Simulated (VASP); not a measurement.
# VMo2Se4 (C2/m) in VASP: notebook

The runs below take VMo2Se4 through single point, with PBE.

Program: VASP 6.6.1. These are calculated values, not measurements. Logs are shortened: lines on timing, memory, paths and dates and some standing lists are left out, and cuts for length are marked.

### 1 The cell of the first run

It takes space group C2/m (No. 12, monoclinic). The conventional cell has a = 13.514 Å, b = 3.409 Å, c = 6.267 Å, α = 90.00°, β = 114.68°, γ = 90.00°. Se (site symmetry m) has 2 V at 2.53 Å and 3 Mo at 2.69 to 2.76 Å within 3.3 Å. Within 3.3 Å of Se (site symmetry m) lie 3 Mo at 2.51 to 2.52 Å and 1 V at 2.57 Å and 1 Se at 3.19 Å. V (site symmetry 2/m) has 6 Se at 2.53 to 2.57 Å and 2 Mo at 3.18 Å within 3.3 Å. Mo (site symmetry m) has 6 Se at 2.51 to 2.76 Å and 2 Mo at 2.99 Å and 1 V at 3.18 Å within 3.3 Å.

### 2 Single point, PBE

INCAR reads:

```
PREC     = Accurate       # precision mode
ENCUT    = 520            # plane-wave cutoff, eV
EDIFF    = 1E-6           # SCF threshold, eV
ISMEAR   = -1             # smearing method
SIGMA    = 0.0674         # smearing width, eV
LREAL    = False          # projectors in reciprocal space
LASPH    = True           # aspherical terms in the spheres
NELM     = 60             # most SCF steps
ALGO     = Normal         # electronic algorithm
ISIF     = 2              # what is computed and relaxed
LWAVE    = False          # write WAVECAR
LCHARG   = False          # write CHGCAR
GGA      = PE             # functional
NBANDS   = 42             # bands
```

KPOINTS reads:

```
regular mesh
0
Gamma
  6 3 6
```

POSCAR reads:

```
VMo2Se4
1.0
    0.0000000000      3.4092270000      0.0000000000
    6.2674570000      0.0000000000      0.0000000000
   -2.8216410000      1.7046130000     -6.1394320000
Se V Mo
4 1 2
Direct
    0.3675000000      0.9726000000      0.2650000000
    0.6325000000      0.0274000000      0.7350000000
    0.8938000000      0.4493000000      0.2124000000
    0.1062000000      0.5507000000      0.7876000000
    0.0000000000      0.0000000000      0.0000000000
    0.2561000000      0.6904000000      0.4878000000
    0.7439000000      0.3096000000      0.5122000000
```

Potentials or basis: VASP PAW PBE potentials, release 64 (Se, V_sv, Mo_sv).

Launch:

```console
> cat potpaw_PBE.64/Se/POTCAR potpaw_PBE.64/V_sv/POTCAR potpaw_PBE.64/Mo_sv/POTCAR > POTCAR
> mpirun -np 1 vasp_std > vasp.out
```

OUTCAR:

```text
PREC = Accurate
   ENCUT = 520
   EDIFF = 1E-6
   ISMEAR = -1
   LREAL = False
   LASPH = True
   NELM = 60
   ISIF = 2
   GGA = PE

 ion  position               nearest neighbor table
   1  0.367  0.973  0.265-   5 2.53   5 2.53   7 2.69   7 2.69   6 2.76
   2  0.633  0.027  0.735-   5 2.53   5 2.53   6 2.69   6 2.69   7 2.76
   3  0.894  0.449  0.212-   6 2.51   6 2.51   7 2.52   5 2.57
   4  0.106  0.551  0.788-   7 2.51   7 2.51   6 2.52   5 2.57
   5  0.000  0.000  0.000-   1 2.53   2 2.53   2 2.53   1 2.53   4 2.57   3 2.57   6 3.18   7 3.18

   6  0.256  0.690  0.488-   3 2.51   3 2.51   4 2.52   2 2.69   2 2.69   1 2.76   7 2.99   7 2.99
                             5 3.18
   7  0.744  0.310  0.512-   4 2.51   4 2.51   3 2.52   1 2.69   1 2.69   2 2.76   6 2.99   6 2.99
                             5 3.18

  LATTYP: Found a base centered monoclinic cell.
 ALAT       =    13.5135906724
 B/A-ratio  =     0.2522813575
 C/A-ratio  =     0.4637891699
 COS(beta)  =    -0.4176004836

  Lattice vectors:

 A1 = (  -2.8216410000,  -1.7046140000,  -6.1394320000)
 A2 = (  -2.8216410000,   1.7046130000,  -6.1394320000)
 A3 = (   6.2674570000,   0.0000000000,   0.0000000000)

Analysis of symmetry for initial positions (statically):
=====================================================================
 Subroutine PRICEL returns:
 Original cell was already a primitive cell.

 Routine SETGRP: Setting up the symmetry group for a
 base centered monoclinic supercell.

 Subroutine GETGRP returns: Found  4 space group operations
 (whereof  4 operations were pure point group operations)
 out of a pool of  4 trial point group operations.

The static configuration has the point symmetry C_2h.

Analysis of symmetry for dynamics (positions and initial velocities):
=====================================================================
 Subroutine PRICEL returns:
 Original cell was already a primitive cell.

 Routine SETGRP: Setting up the symmetry group for a
 base centered monoclinic supercell.

 Subroutine GETGRP returns: Found  4 space group operations
 (whereof  4 operations were pure point group operations)
 out of a pool of  4 trial point group operations.

The dynamic configuration has the point symmetry C_2h.

 Subroutine INISYM returns: Found  4 space group operations
 (whereof  4 operations are pure point group operations),
 and found     1 'primitive' translations

----------------------------------------------------------------------------------------

                                     Primitive cell

  volume of cell :     131.1824

  direct lattice vectors                    reciprocal lattice vectors
     0.000000000  3.409227000  0.000000000     0.000000000  0.293321624  0.081440735
     6.267457000  0.000000000  0.000000000     0.159554346  0.000000000 -0.073330087
    -2.821641000  1.704613000 -6.139432000     0.000000000  0.000000000 -0.162881517

  length of vectors
     3.409227000  6.267457000  6.968499745     0.304417753  0.175598664  0.162881517

  position of ions in fractional coordinates (direct lattice)
     0.367500000  0.972600000  0.265000000
     0.632500000  0.027400000  0.735000000
     0.893800000  0.449300000  0.212400000
     0.106200000  0.550700000  0.787600000
     0.000000000  0.000000000  0.000000000
     0.256100000  0.690400000  0.487800000
     0.743900000  0.309600000  0.512200000

  ion indices of the primitive-cell ions
   primitive index   ion index
                 1           1
                 2           2
                 3           3
                 4           4
                 5           5
                 6           6
                 7           7

----------------------------------------------------------------------------------------

 KPOINTS: regular mesh

Automatic generation of k-mesh.
 Grid dimensions read from file:
 generate k-points for:    6    3    6

 Generating k-lattice:

  Cartesian coordinates                     Fractional coordinates (reciprocal lattice)
     0.000000000  0.048886937  0.013573456     0.166666667  0.000000000  0.000000000
     0.053184782  0.000000000 -0.024443362     0.000000000  0.333333333  0.000000000
     0.000000000  0.000000000 -0.027146920     0.000000000  0.000000000  0.166666667

  Length of vectors
     0.050736292  0.058532888  0.027146920

  Shift w.r.t. Gamma in fractional coordinates (k-lattice)
     0.000000000  0.000000000  0.000000000

 Subroutine IBZKPT returns following result:
 ===========================================

 Found     34 irreducible k-points:

 Following reciprocal coordinates:
            Coordinates               Weight
  0.000000  0.000000  0.000000      1.000000
  0.166667  0.000000  0.000000      4.000000
  0.333333  0.000000  0.000000      4.000000
  0.500000  0.000000  0.000000      2.000000
  0.000000  0.333333  0.000000      2.000000
  0.166667  0.333333  0.000000      4.000000
[... 16 lines left out ...]
 -0.333333 -0.333333  0.166667      4.000000
 -0.166667 -0.333333  0.166667      4.000000
 [... further k-points ...]
   k-points           NKPTS =     34   k-points in BZ     NKDIM =     34   number of bands    NBANDS=     42
   number of dos      NEDOS =    301   number of ions     NIONS =      7
   total plane-waves  NPLWV =  72576
   dimension x,y,z NGX =    28 NGY =   48 NGZ =   54
   dimension x,y,z NGXF=    56 NGYF=   96 NGZF=  108
   ions per type =               4   1   2
   NGX,Y,Z   is equivalent  to a cutoff of  13.65, 12.73, 12.88 a.u.
   NGXF,Y,Z  is equivalent  to a cutoff of  27.31, 25.46, 25.77 a.u.
 SYSTEM =  unknown system
   PREC   = accura    normal or accurate (medium, high low for compatibility)
   ISTART =      0    job   : 0-new  1-cont  2-samecut
   ICHARG =      2    charge: 1-file 2-atom 10-const
   ISPIN  =      1    spin polarized calculation?
   LNONCOLLINEAR =      F non collinear calculations
   LSORBIT =      F    spin-orbit coupling
   LASPH  =      T    aspherical Exc in radial PAW
   ENCUT  =  520.0 eV  38.22 Ry    6.18 a.u.   6.34 11.65 12.96*2*pi/ulx,y,z
   NELM   =     60;   NELMIN=  2; NELMDL= -5     # of ELM steps
   EDIFF  = 0.1E-05   stopping-criterion for ELM
   LREAL  =      F    real-space projection
   EDIFFG = 0.1E-04   stopping-criterion for IOM
   NSW    =      0    number of steps for IOM
   IBRION =     -1    ionic relax: 0-MD 1-quasi-New 2-CG
   NFREE  =      0    steps in history (QN), initial steepest desc. (CG)
   ISIF   =      2    stress and relaxation
   ISYM   =      2    0-nonsym 1-usesym 2-fastsym
   POTIM  = 0.5000    time-step for ionic-motion
   TEBEG  =    0.0;   TEEND  =   0.0 temperature during run
   PSTRESS=    0.0 pullay stress
   NELECT =      65.0000    total number of electrons
   NUPDOWN=      -1.0000    fix difference up-down
   EMIN   =  10.00;   EMAX   =-10.00  energy-range for DOS
   EFERMI =   0.00;   METHOD = LEGACY
   ISMEAR =    -1;   SIGMA  =   0.07  broadening in eV -4-tet -1-fermi 0-gaus
   EFERMI_NEDOS =   21; number of points for ismear=-14 and -15
   IALGO  =     38    algorithm
   IMIX   =      4    mixing-type and parameters
     AMIX     =   0.40;   BMIX     =  1.00
     AMIX_MAG =   1.60;   BMIX_MAG =  1.00
  volume/ion in A,a.u.               =      18.74       126.47
  Fermi-wavevector in a.u.,A,eV,Ry     =   1.295450  2.448046 22.833185  1.678192
  Thomas-Fermi vector in A             =   2.426969
   LORBIT       =      0    0 simple, 1 ext, 2 COOP (PROOUT), +10 PAW based schemes
   GGA     = PE    functional components
   LHFCALC =     F    Hartree Fock is set to
   AEXX    =    0.0000 exact exchange contribution
   IVDW    =     0    specifies the selected vdW correction
   LEPSILON=     F    determine dielectric tensor
   LRPA    =     F    only Hartree local field effects (RPA)
 non-spin polarized calculation
  energy-cutoff  :      520.00
  volume of cell :      131.18
 maximum number of plane-waves:      3555
 NGX is ok and might be reduce to    28
   NGX = 13   NGY = 23   NGZ = 25

 number of electron      64.9999995 magnetization

 Free energy of the ion-electron system (eV)
  ---------------------------------------------------
  ext. energy  EPLUGINS =         0.00000000
  ---------------------------------------------------
  free energy    TOTEN  =       -48.10102049 eV

  energy without entropy =      -48.00202688  energy(sigma->0) =      -48.05152369

 E-fermi :   7.7565     XC(G=0): -11.1323

 val. band max:        7.7363189212   @ k =   0.1667   0.3333   0.0000
 cond. band min:       7.7569703439   @ k =   0.3333   0.0000   0.0000
 fundamental gap:      0.0206514227
 Fermi energy:         7.7564728152

 k-point     1 :       0.0000    0.0000    0.0000
  band No.  band energies     occupation
      1     -56.7598      2.00000
      2     -53.6782      2.00000
      3     -53.6385      2.00000
      4     -30.6857      2.00000
      5     -30.6655      2.00000
      6     -30.5473      2.00000
[... 34 lines left out ...]
     41      10.6931      0.00000
     42      10.8666      0.00000

 k-point     2 :       0.1667    0.0000    0.0000
  band No.  band energies     occupation
      1     -56.7590      2.00000
      2     -53.6736      2.00000
      3     -53.6393      2.00000
      4     -30.6839      2.00000
      5     -30.6776      2.00000
      6     -30.5459      2.00000
[... 34 lines left out ...]
     41      10.3551      0.00000
     42      10.7463      0.00000

 k-point     3 :       0.3333    0.0000    0.0000
  band No.  band energies     occupation
      1     -56.7575      2.00000
      2     -53.6626      2.00000
      3     -53.6427      2.00000
      4     -30.7018      2.00000
      5     -30.6804      2.00000
      6     -30.5432      2.00000
[... 897 lines left out ...]
      4     -30.7018      2.00000
      5     -30.6804      2.00000
      6     -30.5432      2.00000
[... 34 lines left out ...]
     41      10.7686      0.00000
     42      10.8990      0.00000

 k-point    24 :      -0.1667   -0.3333    0.1667
  band No.  band energies     occupation
      1     -56.7590      2.00000
      2     -53.6734      2.00000
      3     -53.6395      2.00000
      4     -30.6839      2.00000
      5     -30.6776      2.00000
      6     -30.5459      2.00000
[... 34 lines left out ...]
     41      10.3443      0.00000
     42      10.7084      0.00000

 [... further k-points ...]

------------------------ aborting loop because EDIFF is reached ----------------------------------------

  FORCE on cell =-STRESS in cart. coord.  units (eV):
  Direction    XX          YY          ZZ          XY          YZ          ZX
  --------------------------------------------------------------------------------------
  -------------------------------------------------------------------------------------
  Total       -1.4467938     -3.3056898     -0.3012050     -0.0000000     -0.0000000     -0.4287945
  in kB      -17.6702110    -40.3735742     -3.6787241     -0.0000004     -0.0000003     -5.2370214
  external PRESSURE =     -20.5741698 kB  Pullay stress =       0.0000000 kB

 VOLUME and BASIS-vectors are now :
 -----------------------------------------------------------------------------
  energy-cutoff  :      520.00
  volume of cell :      131.18
      direct lattice vectors                 reciprocal lattice vectors
     0.000000000  3.409227000  0.000000000     0.000000000  0.293321624  0.081440735
     6.267457000  0.000000000  0.000000000     0.159554346  0.000000000 -0.073330087
    -2.821641000  1.704613000 -6.139432000     0.000000000  0.000000000 -0.162881517

 POSITION                                       TOTAL-FORCE (eV/Angst)
 -----------------------------------------------------------------------------------
      5.34799      1.70461     -1.62695        -0.446257     -0.000000     -0.261215
     -1.90218      3.40923     -4.51248         0.446257      0.000000      0.261215
      2.21665      3.40923     -1.30402        -0.307469      0.000000      0.336780
      1.22916      1.70461     -4.83542         0.307469     -0.000000     -0.336780
      0.00000      0.00000      0.00000         0.000000      0.000000      0.000000
      2.95066      1.70461     -2.99481        -0.867702     -0.000000     -0.214749
      0.49516      3.40923     -3.14462         0.867702      0.000000      0.214749
 -----------------------------------------------------------------------------------
    total drift:                               -0.000000      0.000000     -0.000000

  FREE ENERGIE OF THE ION-ELECTRON SYSTEM (eV)
  ---------------------------------------------------
  free  energy   TOTEN  =       -48.1010204946 eV

  energy  without entropy=      -48.0020268785  energy(sigma->0) =      -48.05152369
```

Wall time 5 min (1 thread of Oxide Virtual Turin-like, shared host); peak memory 0.32 GiB.

What came out:

```
Free energy   : -48.1010 eV
Pressure      : -2.1 GPa
Largest force : 0.894 eV/Å
```

Forces on the atoms (eV/Å):
```
Se  -0.446  0.000 -0.261
Se   0.446  0.000  0.261
Se  -0.307  0.000  0.337
Se   0.307  0.000 -0.337
V    0.000  0.000  0.000
Mo  -0.868  0.000 -0.215
Mo   0.868  0.000  0.215
```

Levels at points of the mesh, in eV from the Fermi level:
```
           k point  band 30  band 31  band 32  band 33  band 34  band 35
(0.00, 0.00, 0.00)    -1.02    -0.81    -0.66    -0.64    -0.12     0.64
(0.50, 0.00, 0.00)    -1.47    -0.50    -0.02     0.18     0.87     0.90
(0.00, 0.00, 0.50)    -0.89    -0.66    -0.50    -0.26    -0.10     0.24
```

Caveat: the k points lie up to 0.37 Å⁻¹ apart; the run has no spin polarisation. With open d or f shells a metallic result of PBE can be an artefact of self-interaction; +U or a hybrid may open a gap.

[end of part 1 of 2]
